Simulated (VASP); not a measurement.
Write the native input for VASP 6.6.1 that does the following.

- Task: single point
- Functional: PBE
- Potentials or basis: VASP PAW PBE potentials, release 64 (Ga_d, P)
- Cutoff: 500 eV
- k mesh: 6 × 6 × 3
- Occupations: gaussian, width 0.2 eV
- Spin: no spin polarisation
- Dipole correction: no
- Further INCAR settings: ALGO = Normal; EDIFF = 1e-06; NBANDS = 18

The structure of GaP2 lies in POSCAR:

```
GaP2
1.0
    2.3161694365     -2.3091857122      0.0000000000
    2.3161694365      2.3091857122      0.0000000000
    0.0000000000      0.0000000000      5.3978135173
Ga P
1 2
Direct
    0.5000000000      0.5000000000      0.5000000000
    0.2492252804      0.2492252804      0.0000000000
    0.7507747196      0.7507747196      0.0000000000
```

The cell was generated, and may not be a known phase.

The input as run:

INCAR

```
PREC = Accurate ; ENCUT = 500
EDIFF = 1E-6 ; ISMEAR = 0
SIGMA = 0.2 ; LREAL = F
LASPH = T ; NELM = 120
ALGO = Normal ; ISIF = 2
LWAVE = F ; LCHARG = F
GGA = PE ; NBANDS = 18
GGA_COMPAT = F
```

KPOINTS

```
Automatic mesh
0
Gamma
  6 6 3
```

Potentials or basis: VASP PAW PBE potentials, release 64 (Ga_d, P).

Launch:

```bash
$ cat potpaw_PBE.64/Ga_d/POTCAR potpaw_PBE.64/P/POTCAR > POTCAR
$ mpirun -np 1 vasp_std > vasp.out
```

Results of the run:

* Pressure: -0.1 GPa
* Largest force: 0.010 eV/Å
* Band gap on the k mesh: zero (an odd number of electrons rules out a gap without spin polarisation)

Caveat: the k points lie up to 0.39 Å⁻¹ apart, too coarse for converged energies and pressures of a metal; an odd number of electrons without spin polarisation forces a metal; a magnetic or distorted state may lie lower.

It took 13 s on 1 thread of Intel Xeon 8481C (shared host), peak memory 0.17 GiB.
